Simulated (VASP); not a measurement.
Here is a VASP 6.6.1 calculation.

Contents of POSCAR:

```
LiAl16O24
1.0
    2.4039417600      1.3879164200      4.3742070900
   -4.8078835200      2.7758328500      8.7484141900
    0.0000000000     -5.5516656900      8.7484141900
Al O Li
16 24 1
Direct
    0.6433249500      0.3231726000      0.3274792700
    0.8508154100      0.4263657700      0.4274075200
    0.1447751800      0.0751762600      0.0744905500
    0.3498384900      0.1739615900      0.1796948500
    0.6418075700      0.3174719300      0.8195486700
    0.8313948600      0.4185090300      0.9175090500
    0.1456385000      0.0733604900      0.5742078600
    0.3515098900      0.1754592200      0.6755755400
    0.6449920400      0.8257948100      0.3258750200
    0.8508767100      0.9278833400      0.4272533800
    0.1651346000      0.5827072200      0.0839709300
    0.3546680900      0.6837772200      0.1819186200
    0.6466627700      0.8273018900      0.8217514900
    0.8517764400      0.9260419000      0.9269786900
    0.1456815800      0.5748925300      0.5740584400
    0.3532313600      0.6780657200      0.6739803600
    0.4421970900      0.0282695200      0.3761007300
    0.9425579000      0.1276307900      0.2774262500
    0.0626657500      0.3803629300      0.2160335400
    0.7446640900      0.2199943900      0.0256540900
    0.2476068000      0.2786406500      0.4718521300
    0.5720667700      0.4708735000      0.1214401600
    0.4429890000      0.0285193100      0.8759273400
    0.9439711800      0.1228779900      0.7769304400
    0.0463855700      0.3761123000      0.7190475000
    0.7487506200      0.2234675000      0.5269541000
    0.2348073100      0.2836771400      0.9695796800
    0.5485893000      0.4726957400      0.6260974000
    0.4479308900      0.5285661600      0.3753633400
    0.9501388900      0.6251305200      0.2824232600
    0.0525465500      0.8783629500      0.2245398700
    0.7616745800      0.7175759100      0.0319166000
    0.2477537800      0.7777930300      0.4745190800
    0.5535310800      0.9727227500      0.1255336400
    0.4244438900      0.5303616000      0.8800405300
    0.9338269400      0.6208780100      0.7854388700
    0.0539674000      0.8735972700      0.7240523000
    0.7488917300      0.7226307300      0.5296112900
    0.2518877000      0.7812261400      0.9758219200
    0.5543027800      0.9729998000      0.6253471000
    0.9981478100      0.5007010000      0.0006968700
```

INCAR.step1

```
PREC     = Accurate       # precision mode
ENCUT    = 520            # plane-wave cutoff, eV
EDIFF    = 1E-5           # SCF threshold, eV
ISMEAR   = -1             # smearing method
SIGMA    = 0.01           # smearing width, eV
LREAL    = Auto         
LASPH    = T              # aspherical terms in the spheres
NELM     = 60             # most SCF steps
ALGO     = Normal         # electronic algorithm
ISIF     = 2              # what is computed and relaxed
LWAVE    = T              # write WAVECAR
NBANDS   = 124            # bands
GGA      = PE             # functional
NELECT   = 194.0
```

INCAR.step2

```
PREC     = Accurate       # precision mode
ENCUT    = 520            # plane-wave cutoff, eV
EDIFF    = 1E-7           # SCF threshold, eV
ISMEAR   = -1             # smearing method
SIGMA    = 0.01           # smearing width, eV
LREAL    = Auto         
LASPH    = T              # aspherical terms in the spheres
NELM     = 60             # most SCF steps
ALGO     = Normal         # electronic algorithm
ISIF     = 2              # what is computed and relaxed
LWAVE    = F              # write WAVECAR
LCHARG   = T              # write CHGCAR
GGA      = PE             # functional
LHFCALC  = T              # exact exchange
HFSCREEN = 0.2079         # screening, 1/A
PRECFOCK = Fast         
LELF     = T              # ELF
LVHAR    = T            
NBANDS   = 124            # bands
ISTART   = 1            
NELECT   = 194.0
```

KPOINTS

```
Automatic mesh
0
Gamma
  1 1 1
  0.25 0.25 0.25
```

Potentials or basis: VASP PAW PBE potentials, release 64 (Al, O, Li_sv).

Launch:

```sh
$ cat potpaw_PBE.64/Al/POTCAR potpaw_PBE.64/O/POTCAR potpaw_PBE.64/Li_sv/POTCAR > POTCAR
$ cp INCAR.step1 INCAR
$ mpirun -np 1 vasp_std > vasp.out
$ cp INCAR.step2 INCAR
$ mpirun -np 1 vasp_std > vasp.out
```

Problem. Estimate the largest force.

Solution. 0.092 eV/Å.

Forces on the atoms (eV/Å):
```
Al   0.007 -0.024  0.013
Al  -0.003 -0.012 -0.017
Al   0.008 -0.009  0.016
Al   0.025 -0.016 -0.019
Al   0.027  0.010 -0.001
Al   0.003  0.000 -0.051
Al   0.000 -0.001  0.030
Al   0.002  0.004 -0.038
Al  -0.003 -0.005  0.042
Al   0.001  0.005 -0.032
Al  -0.005 -0.004  0.048
Al  -0.026 -0.011  0.003
Al  -0.027  0.016  0.019
Al  -0.011  0.007 -0.015
Al   0.004  0.012  0.018
Al  -0.009  0.022 -0.013
O    0.025 -0.001 -0.012
O    0.015  0.032  0.021
O   -0.016 -0.014 -0.010
O   -0.056  0.053  0.027
O    0.017 -0.019  0.008
O   -0.064 -0.006 -0.020
O    0.042  0.001 -0.009
O   -0.019  0.022 -0.007
O   -0.026 -0.081  0.036
O   -0.021  0.038 -0.011
O    0.024  0.002  0.001
O   -0.018 -0.023  0.002
O    0.020  0.024 -0.002
O    0.023  0.081 -0.034
O    0.020 -0.022  0.005
O   -0.020  0.005 -0.002
O    0.024 -0.037  0.013
O   -0.043 -0.001  0.008
O    0.062  0.007  0.018
O    0.015  0.015  0.013
O   -0.018 -0.032 -0.022
O   -0.015  0.019 -0.009
O    0.053 -0.053 -0.028
O   -0.024 -0.001  0.014
Li   0.005  0.001 -0.002
```

Caveat: the k points lie up to 1.58 Å⁻¹ apart; the cell carries a net charge on a neutralising background, which shifts energy and pressure; the PAW data sets were made with another functional, which shifts forces and pressure a little.

Timing: the HSE06 single point behind this (41 atoms in its input) needed 28 min (wall time) on one MPI rank of Intel Xeon 8259CL. The host was shared with other jobs.
